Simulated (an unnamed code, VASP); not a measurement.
**Two plane-wave programs on Si2BN**

The input INCAR:

```
SYSTEM = Si2BN
ALGO = Normal
EDIFF = 1E-7
ENCUT = 520
GGA = PE
ISIF = 2
ISMEAR = 0
LASPH = .TRUE.
LCHARG = .TRUE.
LELF = .TRUE.
LREAL = .FALSE.
LVHAR = .TRUE.
LWAVE = .FALSE.
NBANDS = 26
NELM = 60
PREC = Accurate
SIGMA = 0.1
```

File KPOINTS:

```
k-points
0
G
  4 6 4
  0 0 0
```

File POSCAR:

```
Si2BN
1.0
    3.8169318689      0.0000000000      0.0000000000
    0.0000000000      3.5902827588      0.0000000000
   -0.1268378405      0.0000000000      6.1033577770
Si B N
4 2 2
Direct
    0.4020168781      0.0000000000      0.7525848414
    0.4322874469      0.0000000000      0.2601307002
    0.8796813201      0.5000000000      0.4976531356
    0.8731252442      0.5000000000      0.0007939968
    0.1008775617      0.0000000000      0.0005257267
    0.1014193001      0.0000000000      0.4957563705
    0.6051254498      0.5000000000      0.7461397089
    0.6054667992      0.5000000000      0.2464155199
```

Input for the unnamed code:

```yaml
crystal:
  lattice:
    - [3.8169318689, 0.0, 0.0]
    - [0.0, 3.5902827588, 0.0]
    - [-0.1268378405, 0.0, 6.103357777]
  atoms:
    - { symbol: Si, position: [0.4020168781, 0.0, 0.7525848414] }
    - { symbol: Si, position: [0.4322874469, 0.0, 0.2601307002] }
    - { symbol: Si, position: [0.8796813201, 0.5, 0.4976531356] }
    - { symbol: Si, position: [0.8731252442, 0.5, 0.0007939968] }
    - { symbol: B, position: [0.1008775617, 0.0, 0.0005257267] }
    - { symbol: B, position: [0.1014193001, 0.0, 0.4957563705] }
    - { symbol: "N", position: [0.6051254498, 0.5, 0.7461397089] }
    - { symbol: "N", position: [0.6054667992, 0.5, 0.2464155199] }
basis:
  ecutwfc: 420
kpoints:
  mp_grid: { grid: [4, 6, 4] }
hamiltonian:
  xc: pbe
scf:
  occupations: { method: gaussian, width: 0.1 }
  lower_state_search: "off"
output:
  forces: true
  stress: true
  eigenvalues: true
```

Change from the starting cell: the structure that the rattled cell fell into.

Alike in both runs: task single point; functional PBE; k mesh 4 × 6 × 4; occupations gaussian, width 0.1 eV; no spin polarisation.

```csv
,VASP,unnamed code
version,VASP 6.6.1,unnamed code
potentials or method,"VASP PAW PBE potentials, release 64 (Si, B, N), cutoff 520 eV","scalar-relativistic, plane waves, PAW"
valence electrons in the cell,32,32
```

```csv
,VASP,unnamed code,unnamed code less VASP
gap on the k mesh at the Fermi level (eV),none,none,-
pressure (GPa),5.5,5.5,+0.07
"traceless stress, the component that is largest in VASP (GPa)",-15.73,-15.70,+0.032
rms of the force components (eV/Å),0.412,0.411,-0.0017
```

Atom by atom the forces differ by 0.004 eV/Å (rms over components). A gap of «none» marks a metal or a gap that the smearing closes.

The k mesh is coarse, so the values compare programs but aren't converged.

Run times:

- unnamed code: 10 s of wall time on 1 thread of an Intel Xeon at 2.5 GHz (Skylake/Cascade Lake), started by `dft run input.yaml --threads 1 --pin off --max-ram 2560MiB --backend cpu --events-out ev --progress --plain --runs-dir out`.

Each time is that of a single run on a host shared with other jobs, which can slow it. A run may also have computed things that aren't shown. The unnamed code was a development build. These times show the scale of the cost.
